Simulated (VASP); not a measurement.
Input of a VASP 6.6.1 run:

Contents of INCAR:

```
SYSTEM = Ga2SnTe2
  ALGO = Fast
  EDIFF = 1E-6
  ENCUT = 520
  GGA = PE
  ISIF = 2
  ISMEAR = 0
  LASPH = .TRUE.
  LCHARG = .FALSE.
  LREAL = .FALSE.
  LWAVE = .FALSE.
  NBANDS = 34
  NELM = 80
  PREC = Accurate
  SIGMA = 0.1
```

File KPOINTS:

```
k-points
0
G
  8 8 8
  0 0 0
```

File POSCAR:

```
Ga2SnTe2
1.0
    5.5281652634      0.0000000000      0.0000000000
    0.0000000000      5.5281652634      0.0000000000
    0.0000000000      0.0000000000      4.7379899537
Ga Sn Te
2 1 2
Direct
    0.5000000000      0.5000000000      0.7501415474
    0.5000000000      0.5000000000      0.2498584526
    0.0000000000      0.0000000000      0.0000000000
    0.5000000000      0.0000000000      0.5000000000
    0.0000000000      0.5000000000      0.5000000000
```

Potentials or basis: VASP PAW PBE potentials, release 64 (Ga_d, Sn_d, Te).

The run is started by

```console
$ cat potpaw_PBE.64/Ga_d/POTCAR potpaw_PBE.64/Sn_d/POTCAR potpaw_PBE.64/Te/POTCAR > POTCAR
$ mpirun -np 1 vasp_std > vasp.out
```

(1) Estimate the band gap on the k mesh.

(2) Estimate the pressure.

(3) Estimate the largest force.

## Answers

(1) zero (bands 26 and 27 overlap by 2.44 eV).

(2) 0.0 GPa.

(3) 0.004 eV/Å.

Caveat: spin-orbit coupling is left out, which moves the levels of the heavy elements.

Timing: the PBE single point behind this (5 atoms in its input) took 5.1 min of wall time on one MPI rank of Intel Xeon Platinum 8488C (Sapphire Rapids). The host was shared with other jobs, which can slow a run.
